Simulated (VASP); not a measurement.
# GaN (P3m1) in VASP: a series of runs, part 2 of 3

VASP 6.6.1.

## (3) Single point, r2SCAN

This run uses another cell than the first one, of 13.50 Å³/atom, 1.042 times its volume.

POSCAR reads:

```
GaN
1.0
   -3.1799996605      0.0000000000      0.0000000000
   -1.5899998302     -2.7539604900      0.0000000000
    0.0000000000      0.0000000000     12.3320000000
Ga N
4 4
Direct
    0.3333333333      0.3333333333      0.5498195751
    0.3333333333      0.3333333333      0.1309094226
    0.6666666667      0.6666666667      0.7592746513
    0.6666666667      0.6666666667      0.3403644989
    0.3333333333      0.3333333333      0.7069108823
    0.3333333333      0.3333333333      0.2880007298
    0.6666666667      0.6666666667      0.0785456536
    0.6666666667      0.6666666667      0.4974558060
```

INCAR.step1 reads:

```
PREC = Accurate
ENCUT = 520
ISMEAR = 0
SIGMA = 0.05
LREAL = F
LASPH = T
NELM = 80
NBANDS = 46
GGA = PE
ALGO = Normal
EDIFF = 1E-4
LWAVE = T
LCHARG = F
```

INCAR.step2 reads:

```
PREC = Accurate
ENCUT = 520
EDIFF = 1E-6
ISMEAR = 0
SIGMA = 0.05
LREAL = F
LASPH = T
NELM = 80
ALGO = Normal
ISIF = 2
LWAVE = F
LCHARG = T
METAGGA = R2SCAN
LMIXTAU = T
LELF = T
LVHAR = T
NBANDS = 46
ISTART = 1
```

KPOINTS reads:

```
regular mesh
0
Gamma
  10 10 3
```

Potentials or basis: VASP PAW PBE potentials, release 64 (Ga_d, N).

The run is started by

```console
cat potpaw_PBE.64/Ga_d/POTCAR potpaw_PBE.64/N/POTCAR > POTCAR
cp INCAR.step1 INCAR
mpirun -np 1 vasp_std > vasp.out
cp INCAR.step2 INCAR
mpirun -np 1 vasp_std > vasp.out
```

OUTCAR:

```text
PREC = Accurate
   ENCUT = 520
   EDIFF = 1E-6
   ISMEAR = 0
   LREAL = F
   LASPH = T
   NELM = 80
   ISIF = 2
   METAGGA = R2SCAN
   ISTART = 1

 ion  position               nearest neighbor table
   1  0.333  0.333  0.550-   5 1.94   8 1.95   8 1.95   8 1.95
   2  0.333  0.333  0.131-   6 1.94   7 1.95   7 1.95   7 1.95
   3  0.667  0.667  0.759-   5 1.95   5 1.95   5 1.95
   4  0.667  0.667  0.340-   8 1.94   6 1.95   6 1.95   6 1.95
   5  0.333  0.333  0.707-   1 1.94   3 1.95   3 1.95   3 1.95
   6  0.333  0.333  0.288-   2 1.94   4 1.95   4 1.95   4 1.95
   7  0.667  0.667  0.079-   2 1.95   2 1.95   2 1.95
   8  0.667  0.667  0.497-   4 1.94   1 1.95   1 1.95   1 1.95

  LATTYP: Found a hexagonal cell.
 ALAT       =     3.1799996605
 C/A-ratio  =     3.8779878355

  Lattice vectors:

 A1 = (   1.5899998302,   2.7539604900,   0.0000000000)
 A2 = (  -3.1799996605,   0.0000000000,   0.0000000000)
 A3 = (   0.0000000000,   0.0000000000,  12.3320000000)

Analysis of symmetry for initial positions (statically):
=====================================================================
 Subroutine PRICEL returns:
 Original cell was already a primitive cell.

 Routine SETGRP: Setting up the symmetry group for a
 hexagonal supercell.

 Subroutine GETGRP returns: Found  6 space group operations
 (whereof  6 operations were pure point group operations)
 out of a pool of 24 trial point group operations.

The static configuration has the point symmetry C_3v.

Analysis of symmetry for dynamics (positions and initial velocities):
=====================================================================
 Subroutine PRICEL returns:
 Original cell was already a primitive cell.

 Routine SETGRP: Setting up the symmetry group for a
 hexagonal supercell.

 Subroutine GETGRP returns: Found  6 space group operations
 (whereof  6 operations were pure point group operations)
 out of a pool of 24 trial point group operations.

The dynamic configuration has the point symmetry C_3v.

 Subroutine INISYM returns: Found  6 space group operations
 (whereof  6 operations are pure point group operations),
 and found     1 'primitive' translations

----------------------------------------------------------------------------------------

                                     Primitive cell

  volume of cell :     107.9986

  direct lattice vectors                    reciprocal lattice vectors
    -3.179999661  0.000000000  0.000000000    -0.314465442  0.181556708  0.000000000
    -1.589999830 -2.753960490  0.000000000     0.000000000 -0.363113416  0.000000000
     0.000000000  0.000000000 12.332000000     0.000000000  0.000000000  0.081089848

  length of vectors
     3.179999661  3.179999660 12.332000000     0.363113416  0.363113416  0.081089848

  position of ions in fractional coordinates (direct lattice)
     0.333333333  0.333333333  0.549819575
     0.333333333  0.333333333  0.130909423
     0.666666667  0.666666667  0.759274651
     0.666666667  0.666666667  0.340364499
     0.333333333  0.333333333  0.706910882
     0.333333333  0.333333333  0.288000730
     0.666666667  0.666666667  0.078545654
     0.666666667  0.666666667  0.497455806

  ion indices of the primitive-cell ions
   primitive index   ion index
                 1           1
[... 32 lines left out ...]
 Found     36 irreducible k-points:

 Following reciprocal coordinates:
            Coordinates               Weight
  0.000000  0.000000  0.000000      1.000000
  0.100000  0.000000  0.000000      6.000000
  0.200000  0.000000  0.000000      6.000000
  0.300000  0.000000  0.000000      6.000000
  0.400000  0.000000  0.000000      6.000000
  0.500000  0.000000  0.000000      3.000000
[... 16 lines left out ...]
  0.400000  0.400000  0.333333      6.000000
  0.500000  0.000000  0.333333      6.000000
 [... further k-points ...]
   k-points           NKPTS =     36   k-points in BZ     NKDIM =     36   number of bands    NBANDS=     46
   number of dos      NEDOS =    301   number of ions     NIONS =      8
   total plane-waves  NPLWV =  55296
   dimension x,y,z NGX =    24 NGY =   24 NGZ =   96
   dimension x,y,z NGXF=    48 NGYF=   48 NGZF=  192
   ions per type =               4   4
   NGX,Y,Z   is equivalent  to a cutoff of  12.55, 12.55, 12.94 a.u.
   NGXF,Y,Z  is equivalent  to a cutoff of  25.09, 25.09, 25.88 a.u.
 SYSTEM =  unknown system
   PREC   = accura    normal or accurate (medium, high low for compatibility)
   ISTART =      1    job   : 0-new  1-cont  2-samecut
   ICHARG =      0    charge: 1-file 2-atom 10-const
   ISPIN  =      1    spin polarized calculation?
   LNONCOLLINEAR =      F non collinear calculations
   LSORBIT =      F    spin-orbit coupling
   LASPH  =      T    aspherical Exc in radial PAW
   ENCUT  =  520.0 eV  38.22 Ry    6.18 a.u.   5.91  5.91 22.93*2*pi/ulx,y,z
   NELM   =     80;   NELMIN=  2; NELMDL=  0     # of ELM steps
   EDIFF  = 0.1E-05   stopping-criterion for ELM
   LREAL  =      F    real-space projection
   EDIFFG = 0.1E-04   stopping-criterion for IOM
   NSW    =      0    number of steps for IOM
   IBRION =     -1    ionic relax: 0-MD 1-quasi-New 2-CG
   NFREE  =      0    steps in history (QN), initial steepest desc. (CG)
   ISIF   =      2    stress and relaxation
   ISYM   =      2    0-nonsym 1-usesym 2-fastsym
   POTIM  = 0.5000    time-step for ionic-motion
   TEBEG  =    0.0;   TEEND  =   0.0 temperature during run
   PSTRESS=    0.0 pullay stress
   NELECT =      72.0000    total number of electrons
   NUPDOWN=      -1.0000    fix difference up-down
   EMIN   =  10.00;   EMAX   =-10.00  energy-range for DOS
   EFERMI =   0.00;   METHOD = LEGACY
   ISMEAR =     0;   SIGMA  =   0.05  broadening in eV -4-tet -1-fermi 0-gaus
   EFERMI_NEDOS =   21; number of points for ismear=-14 and -15
   IALGO  =     38    algorithm
   IMIX   =      4    mixing-type and parameters
     AMIX     =   0.40;   BMIX     =  1.00
     AMIX_MAG =   1.60;   BMIX_MAG =  1.00
  volume/ion in A,a.u.               =      13.50        91.10
  Fermi-wavevector in a.u.,A,eV,Ry     =   1.430143  2.702579 27.828131  2.045310
  Thomas-Fermi vector in A             =   2.550021
   LORBIT       =      0    0 simple, 1 ext, 2 COOP (PROOUT), +10 PAW based schemes
   METAGGA = R2SCAN    functional components
   LHFCALC =     F    Hartree Fock is set to
   AEXX    =    0.0000 exact exchange contribution
   IVDW    =     0    specifies the selected vdW correction
   LEPSILON=     F    determine dielectric tensor
   LRPA    =     F    only Hartree local field effects (RPA)
 non-spin polarized calculation
 Gauss-broadening in eV      SIGMA  =   0.05
  energy-cutoff  :      520.00
  volume of cell :      108.00
 maximum number of plane-waves:      2928
   NGX = 11   NGY = 11   NGZ = 45

 number of electron      71.9999998 magnetization

 Free energy of the ion-electron system (eV)
  ---------------------------------------------------
  ext. energy  EPLUGINS =         0.00000000
  ---------------------------------------------------
  free energy    TOTEN  =       -84.31883383 eV

  energy without entropy =      -84.31706854  energy(sigma->0) =      -84.31795118

 E-fermi :   4.5452     XC(G=0): -11.4261

 val. band max:        4.5422374171   @ k =   0.1000   0.1000   0.3333
 cond. band min:       4.5604532384   @ k =   0.2000   0.0000   0.0000
 fundamental gap:      0.0182158212
 Fermi energy:         4.5452498960

 k-point     1 :       0.0000    0.0000    0.0000
  band No.  band energies     occupation
      1     -14.5125      2.00000
      2     -13.5545      2.00000
      3     -12.5097      2.00000
      4     -12.1254      2.00000
      5     -12.1254      2.00000
      6     -11.9470      2.00000
[... 1165 lines left out ...]
     45      12.6037      0.00000
     46      13.7475      0.00000

 [... further k-points ...]
[... 5 lines left out ...]
  --------------------------------------------------------------------------------------
  -------------------------------------------------------------------------------------
  Total       -0.0777837     -0.0777837     -0.0487555      0.0000000      0.0000000     -0.0000000
  in kB       -1.1539331     -1.1539331     -0.7232954      0.0000000      0.0000000     -0.0000000
  external PRESSURE =      -1.0103872 kB  Pullay stress =       0.0000000 kB

 VOLUME and BASIS-vectors are now :
 -----------------------------------------------------------------------------
  energy-cutoff  :      520.00
  volume of cell :      108.00
      direct lattice vectors                 reciprocal lattice vectors
    -3.179999661  0.000000000  0.000000000    -0.314465442  0.181556708  0.000000000
    -1.589999830 -2.753960490  0.000000000     0.000000000 -0.363113416  0.000000000
     0.000000000  0.000000000 12.332000000     0.000000000  0.000000000  0.081089848

 POSITION                                       TOTAL-FORCE (eV/Angst)
 -----------------------------------------------------------------------------------
     -1.59000     -0.91799      6.78038        -0.000000     -0.000000     -1.364799
     -1.59000     -0.91799      1.61437        -0.000000     -0.000000     -2.361431
     -3.18000     -1.83597      9.36337         0.000000      0.000000      0.312722
     -3.18000     -1.83597      4.19738         0.000000      0.000000     -1.337904
     -1.59000     -0.91799      8.71763         0.000000     -0.000000      1.296022
     -1.59000     -0.91799      3.55162         0.000000     -0.000000      1.441671
     -3.18000     -1.83597      0.96863         0.000000     -0.000000      0.815416
     -3.18000     -1.83597      6.13462         0.000000     -0.000000      1.198303
 -----------------------------------------------------------------------------------
    total drift:                                0.000000      0.000000     -0.026841

  FREE ENERGIE OF THE ION-ELECTRON SYSTEM (eV)
  ---------------------------------------------------
  free  energy   TOTEN  =       -84.3188338309 eV

  energy  without entropy=      -84.3170685381  energy(sigma->0) =      -84.31795118
```

It took 4.8 min on 1 thread of Intel Xeon 6975P-C (Granite Rapids), shared host; peak memory 0.32 GiB.

Results:

| Quantity | Value |
| --- | --- |
| Free energy | -84.3188 eV |
| Pressure | -0.1 GPa |
| Largest force | 2.361 eV/Å |
| Band gap on the k mesh | zero (band 36 reaches 4.86 eV, above the bottom of band 37 at 4.47 eV) |

Forces in eV/Å, atoms in the order of the input:
```
Ga   0.000  0.000 -1.365
Ga   0.000  0.000 -2.361
Ga   0.000  0.000  0.313
Ga   0.000  0.000 -1.338
N    0.000  0.000  1.296
N    0.000  0.000  1.442
N    0.000  0.000  0.815
N    0.000  0.000  1.198
```

Caveat: the PAW data sets were made with another functional, which shifts forces and pressure a little.

(Continued in part 3 of 3.)
